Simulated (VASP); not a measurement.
Set up this calculation in VASP 6.6.1, as the native input.

```yaml
Task: single point
Functional: LDA
Potentials_or_basis: VASP PAW LDA potentials, release 64 (B, N)
Cutoff: 600 eV
k_mesh: 12 × 12 × 6
Occupations: gaussian, width 0.05 eV
Spin: no spin polarisation
Dipole_correction: no
Further_INCAR_settings: ALGO = Normal; EDIFF = 1e-06; NBANDS = 16
```

The structure of BN lies in POSCAR:

```
BN
1.0
    2.4444262472      0.0000000000      0.0000000000
   -1.2222131236      2.1169352277      0.0000000000
    0.0000000000      0.0000000000      4.4491002125
B N
2 2
Direct
    0.6666666667      0.3333333333      0.9637824377
    0.3333333333      0.6666666667      0.4637824377
    0.6666666667      0.3333333333      0.6252912690
    0.3333333333      0.6666666667      0.1252912690
```

This cell differs from its parent crystal: atoms shifted along a free coordinate, c/a of the conventional cell at fixed volume 1.8201.

The input as run:

INCAR

```
SYSTEM = BN
PREC = Accurate
ENCUT = 600
EDIFF = 1E-6
ISMEAR = 0
SIGMA = 0.05
LREAL = .False.
LASPH = .True.
NELM = 120
ALGO = Normal
ISIF = 2
LWAVE = .False.
LCHARG = .False.
GGA = CA
NBANDS = 16
GGA_COMPAT = .False.
```

KPOINTS

```
Automatic mesh
0
Gamma
  12 12 6
  0 0 0
```

Potentials or basis: VASP PAW LDA potentials, release 64 (B, N).

Launch:

```bash
$ cat potpaw_LDA.64/B/POTCAR potpaw_LDA.64/N/POTCAR > POTCAR
$ mpirun -np 1 vasp_std > vasp.out
```

It gave:

| Quantity | Value |
| --- | --- |
| Pressure | 0.0 GPa |
| Largest force | 4.012 eV/Å |
| Band gap on the k mesh | 1.85 eV (least direct gap 6.21 eV) |

Caveat: the stress differs along the axes, from -68 to 34 GPa; forces of over 1 eV/Å act on the atoms, so gaps and moduli don't describe the material at rest.

It took 32 s on 1 thread of Intel(R) Xeon(R) Processor (Emerald Rapids), on a shared host, peak memory 0.14 GiB.
